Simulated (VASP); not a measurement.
Cu: single point with PBEsol

Cu:

```
Cu
1.0
     1.21480   -3.95985    0.00000
     1.21480    3.95985    0.00000
     0.00000    0.00000    2.79147
Cu
2
Direct
  0.13385 0.86615 0.25000
  0.86615 0.13385 0.75000
```

This cell differs from its parent crystal: strain +0.1312 x Voigt [0, 0, 1, 0, 0, 0].

| Quantity | Value |
| --- | --- |
| Program | VASP 6.6.1 |
| Task | single point |
| Functional | PBEsol |
| Potentials or basis | VASP PAW PBE potentials, release 64 (Cu) |
| Cutoff | 520 eV |
| k mesh | 26 × 26 × 24 |
| Occupations | gaussian, width 0.15 eV |
| Spin | no spin polarisation |

```
Pressure               : -12.0 GPa
Largest force          : 0.106 eV/Å
Band gap on the k mesh : zero (bands 11 and 12 overlap by 5.15 eV)
```

Forces on the atoms (eV/Å):
```
Cu   0.000 -0.106  0.000
Cu   0.000  0.106  0.000
```

Stress tensor (GPa, compression positive):
```
 -4.11   0.00   0.00
  0.00 -12.74   0.00
  0.00   0.00 -19.01
```

Levels at points of the mesh, in eV from the Fermi level:
| k point | band 8 | band 9 | band 10 | band 11 | band 12 | band 13 | band 14 | band 15 |
| --- | --- | --- | --- | --- | --- | --- | --- | --- |
| (0.00, 0.00, 0.00) | -1.72 | -1.68 | -1.54 | -1.28 | 0.83 | 5.14 | 10.24 | 15.43 |
| (0.50, 0.00, 0.00) | -2.18 | -2.05 | -1.52 | -0.07 | 1.69 | 3.30 | 7.26 | 13.67 |
| (0.50, 0.50, 0.00) | -2.23 | -2.23 | -1.79 | -1.44 | -1.36 | 13.20 | 14.06 | 14.38 |
| (0.00, 0.00, 0.50) | -2.22 | -1.42 | -1.42 | -0.71 | -0.71 | 7.43 | 7.43 | 8.69 |
| (0.50, 0.00, 0.50) | -1.66 | -1.23 | -1.23 | 3.32 | 3.32 | 6.69 | 6.69 | 8.89 |
| (0.50, 0.50, 0.50) | -1.69 | -1.60 | -1.60 | -1.12 | -1.12 | 2.41 | 2.41 | 17.63 |

Run time: 33 min on 1 thread of AMD EPYC (Zen 3), on a shared host, peak memory 0.93 GiB.

Caveat: the cell differs from its parent crystal (strain +0.1312 x Voigt [0, 0, 1, 0, 0, 0]); the stress differs along the axes, from -19 to -4 GPa; the PAW data sets were made with another functional, which shifts forces and pressure a little.
